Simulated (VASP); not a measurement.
## Re2Te: relaxation of cell and atoms with PBE

The system is Re2Te.

```xyz
6
Lattice="2.9867 0.0000 0.0000 0.0000 7.6772 0.0000 0.0000 0.0000 4.4765" Properties=species:S:1:pos:R:3 pbc="T T T"
Re    0.7027    2.5922    0.0000
Re    2.2840    5.0850    0.0000
Re    2.1960    1.2464    2.2382
Re    0.7907    6.4308    2.2382
Te    0.0000    0.0000    0.0000
Te    1.4933    3.8386    2.2382
```

```
Program                : VASP 6.6.1
Task                   : relaxation of cell and atoms
Functional             : PBE
Potentials or basis    : VASP PAW PBE potentials, release 64 (Re, Te)
Cutoff                 : 600 eV
k mesh                 : 6 × 2 × 4
Occupations            : gaussian, width 0.1 eV
Spin                   : no spin polarisation
Dipole correction      : no
Further INCAR settings : ALGO = Normal; EDIFF = 1e-07; IBRION = 2; EDIFFG = -0.04; NSW = 90; ISIF = 3
```

```yaml
Relaxed_volume: 17.18 Å³/atom
Relaxed_cell: a = 3.037 Å, b = 7.654 Å, c = 4.435 Å, α = 90.00°, β = 90.00°, γ = 90.00°
Space_group_after_relaxing_to_0.1_Å: Pnnm (No. 58)
Energy_gained_by_relaxing: 5.0 meV/atom
Ionic_steps: 7
Pressure_after_relaxing: 0.0 GPa
Largest_force_after_relaxing: 0.028 eV/Å
Band_gap_on_the_k_mesh: zero (bands 20 and 21 overlap by 1.13 eV)
```

Forces on the atoms (eV/Å):
```
Re   0.028  0.002  0.000
Re  -0.028 -0.002  0.000
Re   0.028 -0.002  0.000
Re  -0.028  0.002  0.000
Te   0.000  0.000  0.000
Te   0.000  0.000  0.000
```

Stress tensor (GPa, compression positive):
```
-0.04  0.00  0.00
 0.00  0.16  0.00
 0.00  0.00 -0.25
```

Step by step:
```tsv
step	energy change (eV)	largest force (eV/Å)	pressure (GPa)	volume (Å³)
1	0.0000	0.1024	0.28	102.64
2	-0.0250	0.1473	0.26	103.05
3	-0.0271	0.1214	0.21	102.97
4	-0.0287	0.0605	-0.58	103.31
5	-0.0287	0.0587	-0.60	103.32
6	-0.0298	0.0343	-0.28	103.17
7	-0.0301	0.0282	-0.04	103.07
```

Final structure:
```
Re Te
1.0
     3.03655    0.00000    0.00000
     0.00000    7.65384    0.00000
     0.00000    0.00000    4.43477
Re Te
4 2
Direct
  0.23700 0.33585 0.00000
  0.76300 0.66415 0.00000
  0.73700 0.16415 0.50000
  0.26300 0.83585 0.50000
  0.00000 0.00000 0.00000
  0.50000 0.50000 0.50000
```

Levels at points of the mesh, in eV from the Fermi level:
```tsv
k point	band 18	band 19	band 20	band 21	band 22	band 23
(0.00, 0.00, 0.00)	-1.28	-0.45	-0.21	0.50	0.71	0.94
(0.50, 0.00, 0.00)	-0.03	0.25	0.25	0.80	0.80	1.05
(0.00, 0.50, 0.00)	-1.35	0.55	0.55	0.76	0.76	0.95
(0.50, 0.50, 0.00)	-1.17	-0.42	-0.42	1.63	1.63	1.98
(0.00, 0.00, 0.50)	-0.98	-0.79	-0.79	0.02	0.02	0.17
(0.50, 0.00, 0.50)	-1.87	-0.34	-0.34	1.34	1.34	1.64
(0.00, 0.50, 0.50)	-1.34	-0.66	-0.66	-0.36	-0.36	0.51
(0.50, 0.50, 0.50)	-1.94	-1.30	-1.30	0.68	0.68	0.77
```

Wall time 11 min on 1 thread of Intel(R) Xeon(R) Platinum 8175M CPU @ 2.50GHz (Skylake/Cascade Lake) (shared host), peak memory 0.28 GiB.

Caveat: the k points lie up to 0.41 Å⁻¹ apart in the final cell, too coarse for converged energies and pressures of a metal; the highest band is partly filled, so the run has too few bands; spin-orbit coupling is left out, which moves the levels of the heavy elements.
